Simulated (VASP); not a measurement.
# AlN (Cmc2_1) in VASP: notebook

Runs on AlN. Level: PBEsol. Tasks: single point, relaxation of the atoms.

All numbers are computed with VASP 6.6.1; they aren't measurements. Logs are shortened: lines on timing, memory, paths and dates and some standing lists are left out, and cuts for length are marked.

### Step 1. The cell of the first run

The structure is orthorhombic, space group Cmc2_1 (No. 36). Conventional cell: a = 3.145 Å, b = 5.376 Å, c = 4.972 Å, α = 90.00°, β = 90.00°, γ = 90.00°. Al (site symmetry m) has 4 N at 1.89 to 1.90 Å within 2.5 Å. Within 2.5 Å of N (site symmetry m) lie 4 Al at 1.89 to 1.90 Å.

### Step 2. Single point, PBEsol (strained cell)

INCAR reads:

```
PREC = Accurate
ENCUT = 600
EDIFF = 1E-6
ISMEAR = 0
SIGMA = 0.02
LREAL = F
LASPH = T
NELM = 120
ALGO = Normal
ISIF = 2
LWAVE = F
LCHARG = F
GGA = PS
NBANDS = 16
GGA_COMPAT = F
```

KPOINTS reads:

```
regular mesh
0
Gamma
  8 8 4
```

POSCAR reads:

```
AlN
1.0
    3.1447209502      0.0000000000      0.0000000000
   -1.5723604751      2.6880362200      0.0000000000
    0.0000000000      0.0000000000      4.9718005135
Al N
2 2
Direct
    0.3329453379      0.6658906757     -0.0005265428
    0.6670546621      0.3341093243      0.4994734572
    0.3320441385      0.6640882771      0.3825265428
    0.6679558615      0.3359117229      0.8825265428
```

Potentials or basis: VASP PAW PBE potentials, release 64 (Al, N).

Run with:

```sh
$ cat potpaw_PBE.64/Al/POTCAR potpaw_PBE.64/N/POTCAR > POTCAR
$ mpirun -np 1 vasp_std > vasp.out
```

OUTCAR:

```text
PREC = Accurate
   ENCUT = 600
   EDIFF = 1E-6
   ISMEAR = 0
   LREAL = F
   LASPH = T
   NELM = 120
   ISIF = 2
   GGA = PS

 ion  position               nearest neighbor table
   1  0.333  0.666  0.999-   4 1.89   4 1.90   4 1.90   3 1.90   2 3.07   2 3.07   2 3.07   2 3.07
                             2 3.07   2 3.07
   2  0.667  0.334  0.499-   3 1.89   3 1.90   3 1.90   4 1.90   1 3.07   1 3.07   1 3.07   1 3.07
                             1 3.07   1 3.07
   3  0.332  0.664  0.383-   2 1.89   2 1.90   2 1.90   1 1.90
   4  0.668  0.336  0.883-   1 1.89   1 1.90   1 1.90   2 1.90

  Warning from LATTYP: Monoclinic adjustment (A1->A3, A2->A1, A3->A2)!
  LATTYP: Found a base centered orthorhombic cell.
 ALAT       =     3.1447209502
 B/A-ratio  =     1.7095546871
 C/A-ratio  =     1.5809989478

  Lattice vectors:

 A1 = (   1.5723604751,  -2.6880362200,   0.0000000000)
 A2 = (   1.5723604751,   2.6880362200,   0.0000000000)
 A3 = (   0.0000000000,   0.0000000000,   4.9718005135)

Analysis of symmetry for initial positions (statically):
=====================================================================
 Subroutine PRICEL returns:
 Original cell was already a primitive cell.

 Routine SETGRP: Setting up the symmetry group for a
 base centered orthorhombic supercell.

 Subroutine GETGRP returns: Found  4 space group operations
 (whereof  2 operations were pure point group operations)
 out of a pool of  8 trial point group operations.

The static configuration has the point symmetry C_1h.
 The point group associated with its full space group is C_2v.

Analysis of symmetry for dynamics (positions and initial velocities):
=====================================================================
 Subroutine PRICEL returns:
 Original cell was already a primitive cell.

 Routine SETGRP: Setting up the symmetry group for a
 base centered orthorhombic supercell.

 Subroutine GETGRP returns: Found  4 space group operations
 (whereof  2 operations were pure point group operations)
 out of a pool of  8 trial point group operations.

The dynamic configuration has the point symmetry C_1h.
 The point group associated with its full space group is C_2v.

 Subroutine INISYM returns: Found  4 space group operations
 (whereof  2 operations are pure point group operations),
 and found     1 'primitive' translations

----------------------------------------------------------------------------------------

                                     Primitive cell

  volume of cell :      42.0272

  direct lattice vectors                    reciprocal lattice vectors
     3.144720950  0.000000000  0.000000000     0.317993239  0.186009398  0.000000000
    -1.572360475  2.688036220  0.000000000     0.000000000  0.372018797  0.000000000
     0.000000000  0.000000000  4.971800513     0.000000000  0.000000000  0.201134377

  length of vectors
     3.144720950  3.114138112  4.971800513     0.368400863  0.372018797  0.201134377

  position of ions in fractional coordinates (direct lattice)
     0.332945338  0.665890676  0.999473457
     0.667054662  0.334109324  0.499473457
     0.332044139  0.664088277  0.382526543
     0.667955861  0.335911723  0.882526543

  ion indices of the primitive-cell ions
   primitive index   ion index
                 1           1
                 2           2
                 3           3
                 4           4

----------------------------------------------------------------------------------------

 KPOINTS: regular mesh

Automatic generation of k-mesh.
 Grid dimensions read from file:
 generate k-points for:    8    8    4

 Generating k-lattice:

  Cartesian coordinates                     Fractional coordinates (reciprocal lattice)
     0.039749155  0.023251175  0.000000000     0.125000000  0.000000000  0.000000000
     0.000000000  0.046502350  0.000000000     0.000000000  0.125000000  0.000000000
     0.000000000  0.000000000  0.050283594     0.000000000  0.000000000  0.250000000

  Length of vectors
     0.046050108  0.046502350  0.050283594

  Shift w.r.t. Gamma in fractional coordinates (k-lattice)
     0.000000000  0.000000000  0.000000000

 Subroutine IBZKPT returns following result:
 ===========================================

 Found     63 irreducible k-points:

 Following reciprocal coordinates:
            Coordinates               Weight
  0.000000  0.000000  0.000000      1.000000
  0.125000 -0.000000  0.000000      4.000000
  0.250000 -0.000000  0.000000      4.000000
  0.375000 -0.000000  0.000000      4.000000
  0.500000 -0.000000  0.000000      2.000000
  0.000000  0.125000  0.000000      2.000000
[... 16 lines left out ...]
  0.125000 -0.000000  0.250000      8.000000
  0.250000 -0.000000  0.250000      8.000000
 [... further k-points ...]
   k-points           NKPTS =     63   k-points in BZ     NKDIM =     63   number of bands    NBANDS=     16
   number of dos      NEDOS =    301   number of ions     NIONS =      4
   total plane-waves  NPLWV =  31360
   dimension x,y,z NGX =    28 NGY =   28 NGZ =   40
   dimension x,y,z NGXF=    56 NGYF=   56 NGZF=   80
   ions per type =               2   2
   NGX,Y,Z   is equivalent  to a cutoff of  14.80, 14.95, 13.38 a.u.
   NGXF,Y,Z  is equivalent  to a cutoff of  29.60, 29.90, 26.75 a.u.
 SYSTEM =  unknown system
   PREC   = accura    normal or accurate (medium, high low for compatibility)
   ISTART =      0    job   : 0-new  1-cont  2-samecut
   ICHARG =      2    charge: 1-file 2-atom 10-const
   ISPIN  =      1    spin polarized calculation?
   LNONCOLLINEAR =      F non collinear calculations
   LSORBIT =      F    spin-orbit coupling
   LASPH  =      T    aspherical Exc in radial PAW
   ENCUT  =  600.0 eV  44.10 Ry    6.64 a.u.   6.28  6.22  9.93*2*pi/ulx,y,z
   NELM   =    120;   NELMIN=  2; NELMDL= -5     # of ELM steps
   EDIFF  = 0.1E-05   stopping-criterion for ELM
   LREAL  =      F    real-space projection
   EDIFFG = 0.1E-04   stopping-criterion for IOM
   NSW    =      0    number of steps for IOM
   IBRION =     -1    ionic relax: 0-MD 1-quasi-New 2-CG
   NFREE  =      0    steps in history (QN), initial steepest desc. (CG)
   ISIF   =      2    stress and relaxation
   ISYM   =      2    0-nonsym 1-usesym 2-fastsym
   POTIM  = 0.5000    time-step for ionic-motion
   TEBEG  =    0.0;   TEEND  =   0.0 temperature during run
   PSTRESS=    0.0 pullay stress
   NELECT =      16.0000    total number of electrons
   NUPDOWN=      -1.0000    fix difference up-down
   EMIN   =  10.00;   EMAX   =-10.00  energy-range for DOS
   EFERMI =   0.00;   METHOD = LEGACY
   ISMEAR =     0;   SIGMA  =   0.02  broadening in eV -4-tet -1-fermi 0-gaus
   EFERMI_NEDOS =   21; number of points for ismear=-14 and -15
   IALGO  =     38    algorithm
   IMIX   =      4    mixing-type and parameters
     AMIX     =   0.40;   BMIX     =  1.00
     AMIX_MAG =   1.60;   BMIX_MAG =  1.00
  volume/ion in A,a.u.               =      10.51        70.90
  Fermi-wavevector in a.u.,A,eV,Ry     =   1.186509  2.242178 19.154344  1.407805
  Thomas-Fermi vector in A             =   2.322681
   LORBIT       =      0    0 simple, 1 ext, 2 COOP (PROOUT), +10 PAW based schemes
   GGA     = PS    functional components
   LHFCALC =     F    Hartree Fock is set to
   AEXX    =    0.0000 exact exchange contribution
   IVDW    =     0    specifies the selected vdW correction
   LEPSILON=     F    determine dielectric tensor
   LRPA    =     F    only Hartree local field effects (RPA)
 non-spin polarized calculation
 Gauss-broadening in eV      SIGMA  =   0.02
  energy-cutoff  :      600.00
  volume of cell :       42.03
 maximum number of plane-waves:      1420
 NGX is ok and might be reduce to    28

 number of electron      16.0000000 magnetization

 Free energy of the ion-electron system (eV)
  ---------------------------------------------------
  ext. energy  EPLUGINS =         0.00000000
  ---------------------------------------------------
  free energy    TOTEN  =       -31.31173196 eV

  energy without entropy =      -31.31173196  energy(sigma->0) =      -31.31173196

 E-fermi :   6.1842     XC(G=0): -11.0806

 val. band max:        6.0453139872   @ k =   0.0000   0.0000   0.0000
 cond. band min:      10.0863533313   @ k =   0.0000   0.0000   0.0000
 fundamental gap:      4.0410393441
 Fermi energy:         6.1841781260

 k-point     1 :       0.0000    0.0000    0.0000
  band No.  band energies     occupation
      1      -9.1266      2.00000
      2      -6.9363      2.00000
      3       0.0001      2.00000
      4       5.0461      2.00000
      5       5.1634      2.00000
      6       5.7335      2.00000
[... 8 lines left out ...]
     15      18.9957      0.00000
     16      19.1093      0.00000

 k-point     2 :       0.1250   -0.0000    0.0000
  band No.  band energies     occupation
      1      -8.9305      2.00000
      2      -6.8292      2.00000
      3       0.2336      2.00000
      4       4.2007      2.00000
      5       4.8808      2.00000
      6       4.9471      2.00000
[... 8 lines left out ...]
     15      18.6274      0.00000
     16      18.9731      0.00000

 k-point     3 :       0.2500   -0.0000    0.0000
  band No.  band energies     occupation
      1      -8.3830      2.00000
      2      -6.5784      2.00000
      3       0.9051      2.00000
      4       2.4861      2.00000
      5       3.5111      2.00000
      6       4.4365      2.00000
[... 8 lines left out ...]
     15      17.9688      0.00000
     16      19.1270      0.00000

 k-point     4 :       0.3750   -0.0000    0.0000
  band No.  band energies     occupation
      1      -7.6403      2.00000
      2      -6.4053      2.00000
      3       1.0559      2.00000
      4       1.8912      2.00000
      5       2.3135      2.00000
      6       4.0635      2.00000
[... 8 lines left out ...]
     15      18.0610      0.00000
     16      20.6924      0.00000

 k-point     5 :       0.5000   -0.0000    0.0000
  band No.  band energies     occupation
      1      -7.1666      2.00000
      2      -6.4573      2.00000
      3       0.5138      2.00000
      4       1.8162      2.00000
      5       2.6338      2.00000
      6       3.9246      2.00000
[... 8 lines left out ...]
     15      18.5949      0.00000
     16      21.0251      0.00000

 k-point     6 :       0.0000    0.1250    0.0000
  band No.  band energies     occupation
      1      -8.9262      2.00000
      2      -6.8252      2.00000
      3       0.2381      2.00000
      4       4.2953      2.00000
      5       4.7935      2.00000
      6       4.9794      2.00000
[... 8 lines left out ...]
     15      18.7411      0.00000
     16      18.7956      0.00000
[... 267 lines left out ...]
 k-point    21 :       0.0000    0.5000    0.0000
  band No.  band energies     occupation
      1      -7.1262      2.00000
      2      -6.4203      2.00000
      3       0.5476      2.00000
      4       1.8746      2.00000
      5       2.6760      2.00000
      6       3.7735      2.00000
[... 8 lines left out ...]
     15      18.7102      0.00000
     16      20.9561      0.00000

 k-point    22 :       0.0000    0.0000    0.2500
  band No.  band energies     occupation
      1      -8.8862      2.00000
      2      -7.3811      2.00000
      3       0.8090      2.00000
      4       4.8251      2.00000
      5       5.1412      2.00000
      6       5.2544      2.00000
[... 8 lines left out ...]
     15      18.1095      0.00000
     16      18.3037      0.00000

 k-point    23 :       0.1250   -0.0000    0.2500
  band No.  band energies     occupation
      1      -8.6964      2.00000
      2      -7.2479      2.00000
      3       0.9603      2.00000
      4       4.1726      2.00000
      5       4.4827      2.00000
      6       5.0119      2.00000
[... 8 lines left out ...]
     15      18.2964      0.00000
     16      18.5694      0.00000

 k-point    24 :       0.2500   -0.0000    0.2500
  band No.  band energies     occupation
      1      -8.1706      2.00000
      2      -6.9141      2.00000
      3       1.2064      2.00000
      4       2.7074      2.00000
      5       3.3123      2.00000
      6       4.5849      2.00000
[... 8 lines left out ...]
     15      18.2206      0.00000
     16      19.1947      0.00000

 [... further k-points ...]
[... 5 lines left out ...]
  --------------------------------------------------------------------------------------
  -------------------------------------------------------------------------------------
  Total       -0.8473388     -0.0318815     -0.0273754      0.0000000      0.0000000      0.0000000
  in kB      -32.3025469     -1.2153980     -1.0436138      0.0000000      0.0000000      0.0000000
  external PRESSURE =     -11.5205196 kB  Pullay stress =       0.0000000 kB

 VOLUME and BASIS-vectors are now :
 -----------------------------------------------------------------------------
  energy-cutoff  :      600.00
  volume of cell :       42.03
      direct lattice vectors                 reciprocal lattice vectors
     3.144720950  0.000000000  0.000000000     0.317993239  0.186009398  0.000000000
    -1.572360475  2.688036220  0.000000000     0.000000000  0.372018797  0.000000000
     0.000000000  0.000000000  4.971800513     0.000000000  0.000000000  0.201134377

 POSITION                                       TOTAL-FORCE (eV/Angst)
 -----------------------------------------------------------------------------------
      0.00000      1.78994      4.96918         0.000000     -0.000566     -0.000904
      1.57236      0.89810      2.48328        -0.000000      0.000566     -0.000904
     -0.00000      1.78509      1.90185         0.000000     -0.000491      0.000904
      1.57236      0.90294      4.38775         0.000000      0.000491      0.000904
 -----------------------------------------------------------------------------------
    total drift:                               -0.000000     -0.000000      0.000128

  FREE ENERGIE OF THE ION-ELECTRON SYSTEM (eV)
  ---------------------------------------------------
  free  energy   TOTEN  =       -31.3117319636 eV

  energy  without entropy=      -31.3117319636  energy(sigma->0) =      -31.31173196
```

Wall time 84 s (1 thread of Intel Xeon 8259CL, shared host); peak memory 0.2 GiB.

Results:

```
Free energy            : -31.3117 eV
Pressure               : -1.2 GPa
Band gap on the k mesh : 4.04 eV
```

Levels at points of the mesh, in eV from the valence-band top:
| k point | band 5 | band 6 | band 7 | band 8 | band 9 | band 10 | band 11 | band 12 |
| --- | --- | --- | --- | --- | --- | --- | --- | --- |
| (0.00, 0.00, 0.00) | -0.88 | -0.31 | -0.23 | 0.00 | 4.04 | 6.42 | 10.46 | 10.76 |
| (0.50, 0.00, 0.00) | -3.41 | -2.12 | -1.84 | -0.70 | 5.65 | 5.70 | 8.04 | 10.07 |
| (0.00, 0.50, 0.00) | -3.37 | -2.27 | -1.79 | -0.81 | 5.48 | 5.61 | 7.90 | 10.13 |
| (0.00, 0.00, 0.50) | -0.67 | -0.67 | -0.56 | -0.56 | 6.27 | 6.27 | 10.14 | 10.14 |
| (0.50, 0.00, 0.50) | -1.49 | -1.49 | -1.39 | -1.39 | 5.15 | 5.15 | 9.09 | 9.09 |
| (0.00, 0.50, 0.50) | -1.63 | -1.63 | -1.39 | -1.39 | 5.12 | 5.12 | 9.01 | 9.01 |

Caveat: the cell differs from its parent crystal (strained cell); the PAW data sets were made with another functional, which shifts forces and pressure a little.

(Part 1 of 2 ends here.)
